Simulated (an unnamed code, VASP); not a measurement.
## One calculation of Mg3CdS4, two programs

```xyz
8
Lattice="4.0769 0.0000 0.0000 0.0000 4.0769 0.0000 0.0000 0.0000 11.4600" Properties=species:S:1:pos:R:3 pbc="T T T"
Mg    0.0000    0.0000    8.5310
Mg    0.0000    0.0000    2.9290
Mg    2.0385    2.0385    5.7300
Cd    2.0385    2.0385    0.0000
S     2.0385    0.0000    1.5417
S     0.0000    2.0385    4.3295
S     2.0385    0.0000    7.1304
S     0.0000    2.0385    9.9182
```

Alike in both runs: functional PBE; k mesh 6 × 6 × 2; no spin polarisation.

The unnamed code relaxed the structure, and its values are those at the end. VASP's run is a single point on that final structure, the one shown.

|  | VASP | unnamed code |
| --- | --- | --- |
| version | VASP 6.6.1 | unnamed code |
| potentials or method | VASP PAW PBE potentials, release 64 (Mg, Cd, S) | scalar-relativistic, plane waves, PAW |
| plane-wave cutoff (eV) | 600 | 420 |
| occupations | gaussian, width 0.01 eV | fixed |
| valence electrons in the cell | 42 | 74 |

```csv
,VASP,unnamed code,unnamed code less VASP
gap on the k mesh at the Fermi level (eV),2.53,2.53,+0.001
least direct gap on the mesh (eV),2.53,2.53,+0.001
pressure (GPa),0.0,0.0,+0.03
rms of the force components (eV/Å),0.013,0.000,-0.0131
```

VASP's potentials hold 42 valence electrons a cell and the unnamed code's 74, so a difference there can come from the potentials and not from the codes.

Cost of the runs:

- unnamed code: 14 s of wall time on 1 thread of an Intel Xeon 6975P-C (Granite Rapids), started by `dft run input.yaml --threads 1 --pin off --max-ram 2560MiB --backend cpu --events-out ev --progress --plain --runs-dir out`.

Each run was timed once on a shared host, so it is rough. The unnamed code's time covers its whole relaxation, of 2 steps. The unnamed code was a development build.
